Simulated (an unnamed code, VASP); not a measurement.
**SiS2: VASP beside the unnamed code**

```
CELL_PARAMETERS angstrom
-2.71000 2.71000 4.35900
2.71000 -2.71000 4.35900
2.71000 2.71000 -4.35900
ATOMIC_POSITIONS crystal
Si 0.00000 0.00000 0.00000
Si 0.75000 0.25000 0.50000
S 0.37500 0.35570 0.48070
S 0.64430 0.12500 0.01930
S 0.87500 0.89430 0.51930
S 0.10570 0.62500 0.98070
```

Alike in both runs: functional PBE; k mesh 9 × 9 × 9; occupations fermi-dirac, width 0.01 eV; no spin polarisation.

The unnamed code relaxed the structure, and its values are those at the end. VASP's run is a single point on that final structure, the one shown.

```csv
,VASP,unnamed code
version,VASP 6.6.1,unnamed code
potentials or method,"VASP PAW PBE potentials, release 64 (Si, S)","plane-wave PAW, scalar-relativistic"
plane-wave cutoff (eV),500,420
valence electrons in the cell,32,32
```

```csv
,VASP,unnamed code,unnamed code less VASP
gap on the k mesh at the Fermi level (eV),2.93,2.91,-0.021
pressure (GPa),2.1,2.4,+0.27
rms of the force components (eV/Å),0.016,0.000,-0.0160
```

The functional is the same, so the differences come from potentials, cutoffs and numerics. The unnamed code's warnings: stress scf threshold loose.

Run times:

- unnamed code: 66 s of wall time on 1 thread of an Arm Neoverse V1, started by `dft run input.yaml --threads 1 --pin off --max-ram 3072MiB --backend cpu --events-out ev --progress --plain --runs-dir out`.

Each run was timed once on a host shared with other jobs, which can slow it. The unnamed code's time covers its whole relaxation, of 3 steps. The unnamed code was a development build. These times show the scale of the cost.
